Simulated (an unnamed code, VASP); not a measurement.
## Two plane-wave programs on BeS

Contents of POSCAR:

```
BeS
1.0
    0.0000000000      2.4250000000      2.4250000000
    2.4250000000      0.0000000000      2.4250000000
    2.4250000000      2.4250000000      0.0000000000
S Be
1 1
Direct
    0.7500000000      0.7500000000      0.7500000000
    0.0000000000      0.0000000000      0.0000000000
```

INCAR.step1

```
SYSTEM = BeS
PREC     = Accurate       ! precision mode
ENCUT    = 520            ! plane-wave cutoff, eV
EDIFF    = 1E-5           ! SCF threshold, eV
ISMEAR   = -1             ! smearing method
SIGMA    = 0.05           ! smearing width, eV
LREAL    = .False.        ! projectors in reciprocal space
LASPH    = .True.         ! aspherical terms in the spheres
NELM     = 60             ! most SCF steps
ALGO     = Normal         ! electronic algorithm
ISIF     = 2              ! what is computed and relaxed
LWAVE    = .True.         ! write WAVECAR
LCHARG   = .False.        ! write CHGCAR
NBANDS   = 11             ! bands
GGA      = PE             ! functional
```

INCAR.step2

```
SYSTEM = BeS
PREC     = Accurate       ! precision mode
ENCUT    = 520            ! plane-wave cutoff, eV
EDIFF    = 1E-6           ! SCF threshold, eV
ISMEAR   = -1             ! smearing method
SIGMA    = 0.05           ! smearing width, eV
LREAL    = .False.        ! projectors in reciprocal space
LASPH    = .True.         ! aspherical terms in the spheres
NELM     = 60             ! most SCF steps
ALGO     = Normal         ! electronic algorithm
ISIF     = 2              ! what is computed and relaxed
LWAVE    = .False.        ! write WAVECAR
LCHARG   = .False.        ! write CHGCAR
GGA      = B3             ! functional
LHFCALC  = .True.         ! exact exchange
AEXX     = 0.2            ! exact-exchange fraction
AGGAX    = 0.72         
AGGAC    = 0.81         
ALDAC    = 0.19         
PRECFOCK = Normal       
NBANDS   = 11             ! bands
ISTART   = 1
```

File KPOINTS:

```
regular mesh
0
Gamma
  5 5 5
  0 0 0
```

The input input:

```
crystal:
  lattice:
    - [0.0, 2.425, 2.425]
    - [2.425, 0.0, 2.425]
    - [2.425, 2.425, 0.0]
  atoms:
    - { symbol: S, position: [0.75, 0.75, 0.75] }
    - { symbol: Be, position: [0.0, 0.0, 0.0] }
hamiltonian:
  xc: b3lyp
  pseudopotentials: { kind: paw }
kpoints:
  mp_grid: { grid: [5, 5, 5] }
  band_path:
    path:
      - [[0.0, 0.0, 0.0], [0.5, 0.0, 0.5], [0.5, 0.25, 0.75], [0.375, 0.375, 0.75], [0.0, 0.0, 0.0], [0.5, 0.5, 0.5], [0.625, 0.25, 0.625], [0.5, 0.25, 0.75], [0.5, 0.5, 0.5], [0.375, 0.375, 0.75]]
      - [[0.625, 0.25, 0.625], [0.5, 0.0, 0.5]]
    npoints: 4
scf:
  occupations: { method: fermi_dirac, width: 0.05 }
  n_extra_bands: 6
output:
  forces: true
  stress: true
  eigenvalues: true
  fatbands: false
```

Alike in both runs: functional B3LYP; k mesh 5 × 5 × 5; occupations fermi-dirac, width 0.05 eV; no spin polarisation.

```csv
,VASP,unnamed code
version,VASP 6.6.1,unnamed code
potentials or method,"VASP PAW PBE potentials, release 64 (S, Be)",unnamed-code PAW
plane-wave cutoff (eV),520,420
valence electrons in the cell,8,8
task,single point,band structure
```

|  | VASP | unnamed code | unnamed code less VASP |
| --- | --- | --- | --- |
| gap on the k mesh at the Fermi level (eV) | 5.05 | 5.01 | -0.036 |
| least direct gap on the mesh (eV) | 7.36 | 7.32 | -0.045 |
| pressure (GPa) | 2.6 | 3.0 | +0.35 |

VASP's potentials were made for PBE, not for B3LYP.

The k mesh is coarse, so the values compare programs but aren't converged. Noted on the unnamed code's run: the k mesh misses the band edges, so the gap on the mesh is wider than the one along the path.

Run times:

- unnamed code: 20 s of wall time on 1 NVIDIA H100 GPU, with 2 threads of an AMD EPYC 7R13 (Zen 3).

Each run was timed once on a host shared with other jobs, which can slow it. A time includes anything else that the run computed. The unnamed code was a development build. These times show the scale of the cost.
